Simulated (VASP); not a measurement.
The system is VO2.

```
V O
1.0
     4.50720    0.00000    0.00000
     0.00000    4.50720    0.00000
     0.00000    0.00000    3.04445
V O
2 4
Direct
  0.50000 0.50000 0.50000
  0.00000 0.00000 0.00000
  0.20036 0.79964 0.50000
  0.79964 0.20036 0.50000
  0.70036 0.70036 0.00000
  0.29964 0.29964 0.00000
```

```yaml
Program: VASP 6.6.1
Task: relaxation of cell and atoms
Functional: PBE
Potentials_or_basis: VASP PAW PBE potentials, release 64 (V_sv, O)
Cutoff: 600 eV
k_mesh: 6 × 6 × 9
Occupations: fermi-dirac, width 0.05 eV
Spin: collinear spin, ferromagnetic start
Starting_moments: "[2.0, 2.0, 0.0, 0.0, 0.0, 0.0] μB"
```

At the start: pressure -8.3 GPa; volume 10.31 Å³/atom.

Question: How do energy, volume and symmetry change on relaxing?

Answer: Over 9 steps the energy falls by 48.0 meV/atom and the volume is 9.96 Å³/atom (-3.3 %); space group P4_2/mnm (No. 136, to 0.1 Å) before and after; moment 2.00 μB per cell.

The path:
```
step  energy change (eV)  largest force (eV/Å)  pressure (GPa)  volume (Å³)
   1              0.0000                0.2413           -8.31        61.85
   2             -0.1647                0.3042           11.93        57.12
   3             -0.2017                0.0873            5.23        58.41
   4             -0.2824                0.1610            2.19        59.38
   5             -0.2825                0.1594            2.27        59.35
   6             -0.2819                0.0689           -2.64        60.43
   7             -0.2877                0.0441           -0.17        59.87
   8             -0.2879                0.0166           -0.05        59.81
   9             -0.2880                0.0007            0.03        59.78
```

Final structure:
```cif
data_structure
_symmetry_space_group_name_H-M 'P 1'
_symmetry_Int_Tables_number 1
_cell_length_a 4.5860
_cell_length_b 4.5860
_cell_length_c 2.8424
_cell_angle_alpha 90.000
_cell_angle_beta 90.000
_cell_angle_gamma 90.000
_cell_volume 59.78
loop_
_atom_site_label
_atom_site_type_symbol
_atom_site_fract_x
_atom_site_fract_y
_atom_site_fract_z
_atom_site_occupancy
V1 V 0.50000 0.50000 0.50000 1
V2 V 0.00000 0.00000 0.00000 1
O1 O 0.20005 0.79995 0.50000 1
O2 O 0.79995 0.20005 0.50000 1
O3 O 0.70005 0.70005 0.00000 1
O4 O 0.29995 0.29995 0.00000 1
```

Cost: the PBE cell relaxation behind this (6 atoms in its input) took 21 min of wall time on one MPI rank of virtual AMD Turin. Command: `mpirun -np 1 vasp_std > vasp.out`. The host was shared, so the time is rough.
